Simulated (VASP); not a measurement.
Here is a VASP 6.6.1 calculation.

Contents of INCAR:

```
PREC = Accurate
ENCUT = 520
EDIFF = 1E-6
ISMEAR = 0
SIGMA = 0.1
LREAL = F
LASPH = T
NELM = 120
ALGO = Normal
ISIF = 2
LWAVE = F
LCHARG = T
LDIPOL = T
IDIPOL = 3
DIPOL = 0.5 0.5 0.500
LELF = T
LVHAR = T
LVACPOTAV = T
NBANDS = 34
GGA_COMPAT = F
NELMDL = -8
```

File KPOINTS:

```
Automatic mesh
0
Gamma
  7 7 1
```

The input POSCAR:

```
Cd4N
1.0
    2.9788700000      0.0000000000      0.0000000000
   -1.4894400000      2.5797800000      0.0000000000
    0.0000000000      0.0000000000     27.4264750000
Cd N
4 1
Direct
    0.3333333333      0.6666666667      0.2953350731
    0.6666666667      0.3333333333      0.3977479789
    0.3333333333      0.6666666667      0.5001608847
    0.6666666667      0.3333333333      0.6025737905
    0.6666666667      0.3333333333      0.7046649269
```

Potentials or basis: VASP PAW LDA potentials, release 64 (Cd, N).

Run with:

```sh
$ cat potpaw_LDA.64/Cd/POTCAR potpaw_LDA.64/N/POTCAR > POTCAR
$ mpirun -np 1 vasp_std > vasp.out
```

Task: Predict the largest force.

Result: 1.367 eV/Å.

Task: What does it give for the band gap on the k mesh?

Result: Zero (an odd number of electrons rules out a gap without spin polarisation).

Forces on the atoms (eV/Å):
```
Cd   0.000  0.000  0.266
Cd   0.000  0.000 -0.139
Cd   0.000  0.000  0.159
Cd   0.000  0.000  1.081
N    0.000  0.000 -1.367
```

Run time: the LDA single point behind this (5 atoms in its input) took 4.7 min of wall time on one MPI rank of Intel Xeon (Emerald Rapids). The host was shared with other jobs.
